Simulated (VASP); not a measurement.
Wanted: the native input for a VASP 6.6.1 run.

```yaml
Task: single point
Functional: r2SCAN
Potentials_or_basis: VASP PAW PBE potentials, release 64 (Pb_d, Se)
Cutoff: 520 eV
k_mesh: 6 × 6 × 4
Occupations: gaussian, width 0.01 eV
Spin: no spin polarisation
Dipole_correction: no
Further_INCAR_settings: ALGO = Normal; EDIFF = 1e-06; NBANDS = 28
```

Crystal: PbSe.

```
CELL_PARAMETERS angstrom
2.21087 -6.29334 0.00000
2.21087 6.29334 0.00000
0.00000 0.00000 4.56614
ATOMIC_POSITIONS crystal
Pb 0.63176 0.36824 0.75000
Pb 0.36824 0.63176 0.25000
Se 0.86129 0.13871 0.75000
Se 0.13871 0.86129 0.25000
```

One way to write it, as run:

POSCAR

```
PbSe
1.0
    2.2108722822     -6.2933414560      0.0000000000
    2.2108722822      6.2933414560      0.0000000000
    0.0000000000      0.0000000000      4.5661421733
Pb Se
2 2
Direct
    0.6317607300      0.3682392700      0.7500000000
    0.3682392700      0.6317607300      0.2500000000
    0.8612899600      0.1387100400      0.7500000000
    0.1387100400      0.8612899600      0.2500000000
```

INCAR.step1

```
  ALGO = Normal
  EDIFF = 1E-4
  ENCUT = 520
  GGA = PE
  ISMEAR = 0
  LASPH = True
  LCHARG = False
  LREAL = False
  LWAVE = True
  NBANDS = 28
  NELM = 60
  PREC = Accurate
  SIGMA = 0.01
```

INCAR.step2

```
  ALGO = Normal
  EDIFF = 1E-6
  ENCUT = 520
  ISIF = 2
  ISMEAR = 0
  ISTART = 1
  LASPH = True
  LCHARG = True
  LELF = True
  LMIXTAU = True
  LREAL = False
  LVHAR = True
  LWAVE = False
  METAGGA = R2SCAN
  NBANDS = 28
  NELM = 60
  PREC = Accurate
  SIGMA = 0.01
```

KPOINTS

```
k-points
0
Gamma
  6 6 4
```

Potentials or basis: VASP PAW PBE potentials, release 64 (Pb_d, Se).

Launch:

```console
$ cat potpaw_PBE.64/Pb_d/POTCAR potpaw_PBE.64/Se/POTCAR > POTCAR
$ cp INCAR.step1 INCAR
$ mpirun -np 1 vasp_std > vasp.out
$ cp INCAR.step2 INCAR
$ mpirun -np 1 vasp_std > vasp.out
```

It gave:

```yaml
Pressure: -3.3 GPa
Largest_force: 0.380 eV/Å
Band_gap_on_the_k_mesh: 1.52 eV (least direct gap 1.73 eV)
```

Caveat: the cell stands under tension; the PAW data sets were made with another functional, which shifts forces and pressure a little; spin-orbit coupling is left out, which moves the levels of the heavy elements.

It took 10 min on 1 thread of Intel(R) Xeon(R) Platinum 8488C (Sapphire Rapids), with other jobs on the host, peak memory 0.39 GiB.
